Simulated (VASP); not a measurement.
Set up this calculation in VASP 6.6.1, as the native input.

- Task: single point
- Functional: PBE
- Potentials or basis: VASP PAW PBE potentials, release 64 (Ga_d, N)
- Cutoff: 520 eV
- k mesh: 10 × 10 × 3
- Occupations: gaussian, width 0.05 eV
- Spin: no spin polarisation
- Dipole correction: no
- Further INCAR settings: ALGO = Normal; EDIFF = 1e-07; NBANDS = 46; ISYM = 0

The structure of GaN lies in POSCAR:

```
GaN
1.0
   -3.1799996605      0.0000000000      0.0000000000
   -1.5899998302     -2.7539604900      0.0000000000
   -1.5899998302      0.0000000000     10.3320000000
Ga N
4 4
Direct
   -0.1197916667      0.3333333333      0.9062500000
    0.1302083333      0.3333333333      0.4062500000
    0.5885416667      0.6666666667      0.1562500000
    0.3385416667      0.6666666667      0.6562500000
    0.2864583333      0.3333333333      0.0937500000
    0.0364583333      0.3333333333      0.5937500000
    0.4947916667      0.6666666667      0.3437500000
    0.2447916667      0.6666666667      0.8437500000
```

The input as run:

INCAR

```
PREC     = Accurate       # precision mode
ENCUT    = 520            # plane-wave cutoff, eV
EDIFF    = 1E-7           # SCF threshold, eV
ISMEAR   = 0              # smearing method
SIGMA    = 0.05           # smearing width, eV
LREAL    = F              # projectors in reciprocal space
LASPH    = T              # aspherical terms in the spheres
NELM     = 60             # most SCF steps
ALGO     = Normal         # electronic algorithm
ISIF     = 2              # what is computed and relaxed
LWAVE    = F              # write WAVECAR
LCHARG   = F              # write CHGCAR
GGA      = PE             # functional
NBANDS   = 46             # bands
ISYM     = 0
```

KPOINTS

```
regular mesh
0
Gamma
  10 10 3
```

Potentials or basis: VASP PAW PBE potentials, release 64 (Ga_d, N).

Run with:

```sh
$ cat potpaw_PBE.64/Ga_d/POTCAR potpaw_PBE.64/N/POTCAR > POTCAR
$ mpirun -np 1 vasp_std > vasp.out
```

It gave:

```json
{"Pressure": "6.1 GPa", "Largest force": "0.898 eV/Å", "Band gap on the k mesh": "1.16 eV, direct"}
```

Run time: 8.8 min on 1 thread of Intel(R) Xeon(R) Platinum 8124M CPU @ 3.00GHz (Skylake/Cascade Lake), with other jobs on the host, peak memory 0.53 GiB.
